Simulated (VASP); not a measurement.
# GaGe3 (Pm-3m) in VASP: single point with LDA

Aim: the single point of GaGe3 with LDA.

Everything below comes from runs of VASP 6.6.1. Logs are shortened: lines on timing, memory, paths and dates and some standing lists are left out, and cuts for length are marked.

## (1) The cell of the first run

It takes space group Pm-3m (No. 221, cubic). Conventional cell: a = 4.278 Å, b = 4.278 Å, c = 4.278 Å, α = 90.00°, β = 90.00°, γ = 90.00°. Within 4.0 Å of Ga (site symmetry m-3m) lie 12 Ge at 3.03 Å. Ge (site symmetry 4/mmm) has 4 Ga at 3.03 Å and 8 Ge at 3.03 Å within 4.0 Å.

## (2) Single point, LDA

Contents of INCAR:

```
SYSTEM = GaGe3
PREC = Accurate ; ENCUT = 500
EDIFF = 1E-6 ; ISMEAR = -1
SIGMA = 0.15 ; LREAL = .FALSE.
LASPH = .TRUE. ; NELM = 120
ALGO = Normal ; ISIF = 2
LWAVE = .FALSE. ; LCHARG = .FALSE.
NBANDS = 36 ; GGA_COMPAT = .FALSE.
```

Contents of KPOINTS:

```
Automatic mesh
0
G
  6 6 6
  0 0 0
```

Contents of POSCAR:

```
GaGe3
1.0
    4.2784660000      0.0000000000      0.0000000000
    0.0000000000      4.2784660000      0.0000000000
    0.0000000000      0.0000000000      4.2784660000
Ga Ge
1 3
Direct
    0.0000000000      0.0000000000      0.0000000000
    0.0000000000      0.5000000000      0.5000000000
    0.5000000000      0.0000000000      0.5000000000
    0.5000000000      0.5000000000      0.0000000000
```

Potentials or basis: VASP PAW LDA potentials, release 64 (Ga_d, Ge_d).

On the command line:

```sh
$ cat potpaw_LDA.64/Ga_d/POTCAR potpaw_LDA.64/Ge_d/POTCAR > POTCAR
$ mpirun -np 1 vasp_std > vasp.out
```

OUTCAR:

```text
SYSTEM = GaGe3
   PREC = Accurate
   ENCUT = 500
   EDIFF = 1E-6
   ISMEAR = -1
   LREAL = .FALSE.
   LASPH = .TRUE.
   NELM = 120
   ISIF = 2

 ion  position               nearest neighbor table
   1  0.000  0.000  0.000-
   2  0.000  0.500  0.500-
   3  0.500  0.000  0.500-
   4  0.500  0.500  0.000-

  LATTYP: Found a simple cubic cell.
 ALAT       =     4.2784660000

  Lattice vectors:

 A1 = (   4.2784660000,   0.0000000000,   0.0000000000)
 A2 = (   0.0000000000,   4.2784660000,   0.0000000000)
 A3 = (   0.0000000000,   0.0000000000,   4.2784660000)

Analysis of symmetry for initial positions (statically):
=====================================================================
 Subroutine PRICEL returns:
 Original cell was already a primitive cell.

 Routine SETGRP: Setting up the symmetry group for a
 simple cubic supercell.

 Subroutine GETGRP returns: Found 48 space group operations
 (whereof 48 operations were pure point group operations)
 out of a pool of 48 trial point group operations.

The static configuration has the point symmetry O_h .

Analysis of symmetry for dynamics (positions and initial velocities):
=====================================================================
 Subroutine PRICEL returns:
 Original cell was already a primitive cell.

 Routine SETGRP: Setting up the symmetry group for a
 simple cubic supercell.

 Subroutine GETGRP returns: Found 48 space group operations
 (whereof 48 operations were pure point group operations)
 out of a pool of 48 trial point group operations.

The dynamic configuration has the point symmetry O_h .

 Subroutine INISYM returns: Found 48 space group operations
 (whereof 48 operations are pure point group operations),
 and found     1 'primitive' translations

----------------------------------------------------------------------------------------

                                     Primitive cell

  volume of cell :      78.3185

  direct lattice vectors                    reciprocal lattice vectors
     4.278466000  0.000000000  0.000000000     0.233728631  0.000000000  0.000000000
     0.000000000  4.278466000  0.000000000     0.000000000  0.233728631  0.000000000
     0.000000000  0.000000000  4.278466000     0.000000000  0.000000000  0.233728631

  length of vectors
     4.278466000  4.278466000  4.278466000     0.233728631  0.233728631  0.233728631

  position of ions in fractional coordinates (direct lattice)
     0.000000000  0.000000000  0.000000000
     0.000000000  0.500000000  0.500000000
     0.500000000  0.000000000  0.500000000
     0.500000000  0.500000000  0.000000000

  ion indices of the primitive-cell ions
   primitive index   ion index
                 1           1
                 2           2
                 3           3
                 4           4

----------------------------------------------------------------------------------------

 KPOINTS: Automatic mesh

Automatic generation of k-mesh.
 Grid dimensions read from file:
 generate k-points for:    6    6    6

 Generating k-lattice:

  Cartesian coordinates                     Fractional coordinates (reciprocal lattice)
     0.038954772  0.000000000  0.000000000     0.166666667  0.000000000  0.000000000
     0.000000000  0.038954772  0.000000000     0.000000000  0.166666667  0.000000000
     0.000000000  0.000000000  0.038954772     0.000000000  0.000000000  0.166666667

  Length of vectors
     0.038954772  0.038954772  0.038954772

  Shift w.r.t. Gamma in fractional coordinates (k-lattice)
     0.000000000  0.000000000  0.000000000

 Subroutine IBZKPT returns following result:
 ===========================================

 Found     20 irreducible k-points:

 Following reciprocal coordinates:
            Coordinates               Weight
  0.000000  0.000000  0.000000      1.000000
  0.166667  0.000000  0.000000      6.000000
  0.333333  0.000000  0.000000      6.000000
  0.500000  0.000000  0.000000      3.000000
  0.166667  0.166667  0.000000     12.000000
  0.333333  0.166667  0.000000     24.000000
[... 12 lines left out ...]
  0.500000  0.500000  0.333333      6.000000
  0.500000  0.500000  0.500000      1.000000
   k-points           NKPTS =     20   k-points in BZ     NKDIM =     20   number of bands    NBANDS=     36
   number of dos      NEDOS =    301   number of ions     NIONS =      4
   total plane-waves  NPLWV =  32768
   dimension x,y,z NGX =    32 NGY =   32 NGZ =   32
   dimension x,y,z NGXF=    64 NGYF=   64 NGZF=   64
   ions per type =               1   3
   NGX,Y,Z   is equivalent  to a cutoff of  12.43, 12.43, 12.43 a.u.
   NGXF,Y,Z  is equivalent  to a cutoff of  24.87, 24.87, 24.87 a.u.
 SYSTEM =  GaGe3
   PREC   = accura    normal or accurate (medium, high low for compatibility)
   ISTART =      0    job   : 0-new  1-cont  2-samecut
   ICHARG =      2    charge: 1-file 2-atom 10-const
   ISPIN  =      1    spin polarized calculation?
   LNONCOLLINEAR =      F non collinear calculations
   LSORBIT =      F    spin-orbit coupling
   LASPH  =      T    aspherical Exc in radial PAW
   ENCUT  =  500.0 eV  36.75 Ry    6.06 a.u.   7.80  7.80  7.80*2*pi/ulx,y,z
   NELM   =    120;   NELMIN=  2; NELMDL= -5     # of ELM steps
   EDIFF  = 0.1E-05   stopping-criterion for ELM
   LREAL  =      F    real-space projection
   EDIFFG = 0.1E-04   stopping-criterion for IOM
   NSW    =      0    number of steps for IOM
   IBRION =     -1    ionic relax: 0-MD 1-quasi-New 2-CG
   NFREE  =      0    steps in history (QN), initial steepest desc. (CG)
   ISIF   =      2    stress and relaxation
   ISYM   =      2    0-nonsym 1-usesym 2-fastsym
   POTIM  = 0.5000    time-step for ionic-motion
   TEBEG  =    0.0;   TEEND  =   0.0 temperature during run
   PSTRESS=    0.0 pullay stress
   NELECT =      55.0000    total number of electrons
   NUPDOWN=      -1.0000    fix difference up-down
   EMIN   =  10.00;   EMAX   =-10.00  energy-range for DOS
   EFERMI =   0.00;   METHOD = LEGACY
   ISMEAR =    -1;   SIGMA  =   0.15  broadening in eV -4-tet -1-fermi 0-gaus
   EFERMI_NEDOS =   21; number of points for ismear=-14 and -15
   IALGO  =     38    algorithm
   IMIX   =      4    mixing-type and parameters
     AMIX     =   0.40;   BMIX     =  1.00
     AMIX_MAG =   1.60;   BMIX_MAG =  1.00
  volume/ion in A,a.u.               =      19.58       132.13
  Fermi-wavevector in a.u.,A,eV,Ry     =   1.455150  2.749834 28.809797  2.117460
  Thomas-Fermi vector in A             =   2.572218
   LORBIT       =      0    0 simple, 1 ext, 2 COOP (PROOUT), +10 PAW based schemes
   GGA     = CA    functional components
   LHFCALC =     F    Hartree Fock is set to
   AEXX    =    0.0000 exact exchange contribution
   IVDW    =     0    specifies the selected vdW correction
   LEPSILON=     F    determine dielectric tensor
   LRPA    =     F    only Hartree local field effects (RPA)
 non-spin polarized calculation
  energy-cutoff  :      500.00
  volume of cell :       78.32
 maximum number of plane-waves:      2008
 NGX is ok and might be reduce to    32

 number of electron      54.9999920 magnetization

 Free energy of the ion-electron system (eV)
  ---------------------------------------------------
  ext. energy  EPLUGINS =         0.00000000
  ---------------------------------------------------
  free energy    TOTEN  =       -18.13575691 eV

  energy without entropy =      -17.96975297  energy(sigma->0) =      -18.05275494

 E-fermi :   5.8861     XC(G=0): -11.3271

 val. band max:        5.8592815357   @ k =   0.5000   0.0000   0.0000
 cond. band min:       5.9151499345   @ k =   0.5000   0.1667   0.1667
 fundamental gap:      0.0558683989
 Fermi energy:         5.8861167856

 k-point     1 :       0.0000    0.0000    0.0000
  band No.  band energies     occupation
      1     -19.0043      2.00000
      2     -19.0043      2.00000
      3     -19.0043      2.00000
      4     -18.9931      2.00000
      5     -18.9618      2.00000
      6     -18.9618      2.00000
[... 28 lines left out ...]
     35      12.5687      0.00000
     36      12.9725      0.00000

 k-point     2 :       0.1667    0.0000    0.0000
  band No.  band energies     occupation
      1     -19.0032      2.00000
      2     -18.9964      2.00000
      3     -18.9964      2.00000
      4     -18.9881      2.00000
      5     -18.9612      2.00000
      6     -18.9574      2.00000
[... 28 lines left out ...]
     35      13.1886      0.00000
     36      13.9937      0.00000

 k-point     3 :       0.3333    0.0000    0.0000
  band No.  band energies     occupation
      1     -19.0007      2.00000
      2     -18.9755      2.00000
      3     -18.9748      2.00000
      4     -18.9748      2.00000
      5     -18.9596      2.00000
      6     -18.9460      2.00000
[... 28 lines left out ...]
     35      12.6398      0.00000
     36      12.6398      0.00000

 k-point     4 :       0.5000    0.0000    0.0000
  band No.  band energies     occupation
      1     -18.9994      2.00000
      2     -18.9670      2.00000
      3     -18.9574      2.00000
      4     -18.9516      2.00000
      5     -18.9516      2.00000
      6     -18.9394      2.00000
[... 28 lines left out ...]
     35      11.5822      0.00000
     36      11.5822      0.00000

 k-point     5 :       0.1667    0.1667    0.0000
  band No.  band energies     occupation
      1     -18.9974      2.00000
      2     -18.9932      2.00000
      3     -18.9921      2.00000
      4     -18.9820      2.00000
      5     -18.9588      2.00000
      6     -18.9541      2.00000
[... 499 lines left out ...]
 k-point    18 :       0.5000    0.3333    0.3333
  band No.  band energies     occupation
      1     -18.9754      2.00000
      2     -18.9689      2.00000
      3     -18.9687      2.00000
      4     -18.9663      2.00000
      5     -18.9645      2.00000
      6     -18.9640      2.00000
[... 28 lines left out ...]
     35      12.9217      0.00000
     36      13.2819      0.00000

 k-point    19 :       0.5000    0.5000    0.3333
  band No.  band energies     occupation
      1     -18.9714      2.00000
      2     -18.9714      2.00000
      3     -18.9698      2.00000
      4     -18.9688      2.00000
      5     -18.9661      2.00000
      6     -18.9661      2.00000
[... 28 lines left out ...]
     35      13.7865      0.00000
     36      13.7865      0.00000

 k-point    20 :       0.5000    0.5000    0.5000
  band No.  band energies     occupation
      1     -18.9729      2.00000
      2     -18.9729      2.00000
      3     -18.9729      2.00000
      4     -18.9721      2.00000
      5     -18.9693      2.00000
      6     -18.9693      2.00000
[... 28 lines left out ...]
     35      14.2478      0.00000
     36      14.2478      0.00000

------------------------ aborting loop because EDIFF is reached ----------------------------------------

  FORCE on cell =-STRESS in cart. coord.  units (eV):
  Direction    XX          YY          ZZ          XY          YZ          ZX
  --------------------------------------------------------------------------------------
  -------------------------------------------------------------------------------------
  Total       -2.4639731     -2.4639731     -2.4639731     -0.0000000     -0.0000000     -0.0000000
  in kB      -50.4060067    -50.4060067    -50.4060067     -0.0000000     -0.0000000     -0.0000000
  external PRESSURE =     -50.4060067 kB  Pullay stress =       0.0000000 kB

 VOLUME and BASIS-vectors are now :
 -----------------------------------------------------------------------------
  energy-cutoff  :      500.00
  volume of cell :       78.32
      direct lattice vectors                 reciprocal lattice vectors
     4.278466000  0.000000000  0.000000000     0.233728631  0.000000000  0.000000000
     0.000000000  4.278466000  0.000000000     0.000000000  0.233728631  0.000000000
     0.000000000  0.000000000  4.278466000     0.000000000  0.000000000  0.233728631

 POSITION                                       TOTAL-FORCE (eV/Angst)
 -----------------------------------------------------------------------------------
      0.00000      0.00000      0.00000         0.000000      0.000000      0.000000
      0.00000      2.13923      2.13923         0.000000      0.000000      0.000000
      2.13923      0.00000      2.13923         0.000000      0.000000      0.000000
      2.13923      2.13923      0.00000         0.000000      0.000000      0.000000
 -----------------------------------------------------------------------------------
    total drift:                                0.000000     -0.000000     -0.000000

  FREE ENERGIE OF THE ION-ELECTRON SYSTEM (eV)
  ---------------------------------------------------
  free  energy   TOTEN  =       -18.1357569121 eV

  energy  without entropy=      -17.9697529707  energy(sigma->0) =      -18.05275494
```

It took 26 s on 1 thread of Intel Xeon (Emerald Rapids), shared host; peak memory 0.18 GiB.

Results:

| Item | Value |
| --- | --- |
| Free energy | -18.1358 eV |
| Pressure | -5.0 GPa |
| Band gap on the k mesh | zero (an odd number of electrons rules out a gap without spin polarisation) |

Levels at points of the mesh, in eV from the Fermi level:
```csv
k point,band 25,band 26,band 27,band 28,band 29,band 30,band 31,band 32
"(0.00, 0.00, 0.00)",-3.78,-3.78,-3.43,2.54,2.54,2.54,3.46,3.46
"(0.50, 0.00, 0.00)",-1.92,-1.92,-1.33,-1.33,-0.03,0.23,4.25,4.44
"(0.50, 0.50, 0.00)",-0.79,-0.23,-0.23,0.05,0.22,0.22,0.58,1.57
"(0.50, 0.50, 0.50)",-5.30,-4.87,-4.87,-4.87,6.49,6.49,6.54,6.54
```

Caveat: the cell stands under tension; an odd number of electrons without spin polarisation forces a metal; a magnetic or distorted state may lie lower.

The gap in the log of VASP goes by the Fermi energy; the results here count the filled bands.